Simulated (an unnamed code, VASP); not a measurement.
# MoS2: VASP beside the unnamed code

```xyz
6
Lattice="3.2488 0.0000 0.0000 -1.6244 2.8135 0.0000 0.0000 0.0000 14.5908" Properties=species:S:1:pos:R:3 pbc="T T T"
Mo    1.6244    0.9378    3.6477
Mo    0.0000    1.8757   10.9431
S     1.6244    0.9378    9.4008
S     0.0000    1.8757    5.1900
S     1.6244    0.9378   12.4854
S     0.0000    1.8757    2.1054
```

Alike in both runs: task single point; functional PBE; k mesh 12 × 12 × 2; occupations gaussian, width 0.02 eV; no spin polarisation.

|  | VASP | unnamed code |
| --- | --- | --- |
| version | VASP 6.6.1 | unnamed code |
| potentials or method | VASP PAW PBE potentials, release 64 (Mo_sv, S) | scalar-relativistic, plane waves, PAW |
| plane-wave cutoff (eV) | 520 | 420 |
| valence electrons in the cell | 52 | 52 |

VASP gave:

```
gap on the k mesh at the Fermi level (eV)                     : 1.01
least direct gap on the mesh (eV)                             : 1.46
pressure (GPa)                                                : -2.9
traceless stress, the component that is largest in VASP (GPa) : 2.74
rms of the force components (eV/Å)                            : 0.005
```

Q: Estimate the unnamed code's values.

A: gap on the k mesh at the Fermi level (eV): 0.99; least direct gap on the mesh (eV): 1.46; pressure (GPa): -2.8; traceless stress, the component that is largest in VASP (GPa): 2.77; rms of the force components (eV/Å): 0.000.

Atom by atom the forces differ by 0.005 eV/Å (rms over components). With one functional, cell and mesh, what is left measures potentials, basis and numerics.

Cost of the runs:

|  | VASP | unnamed code |
| --- | --- | --- |
| wall time | not given | 23 s |
| run on | 1 core | 1 thread |
| processor | Intel Xeon 6975P-C (Granite Rapids) | Intel Xeon Platinum 8259CL (Skylake/Cascade Lake) |
| launch command | `mpirun -np 1 vasp_std > vasp.out` | `dft run input.yaml --threads 1 --pin off --max-ram 2560MiB --backend cpu --events-out ev --progress --plain --runs-dir out` |

Each time is that of a single run on a host shared with other jobs, which can slow it. A run may also have computed things that aren't shown. The unnamed code was a development build. These times show the scale of the cost.
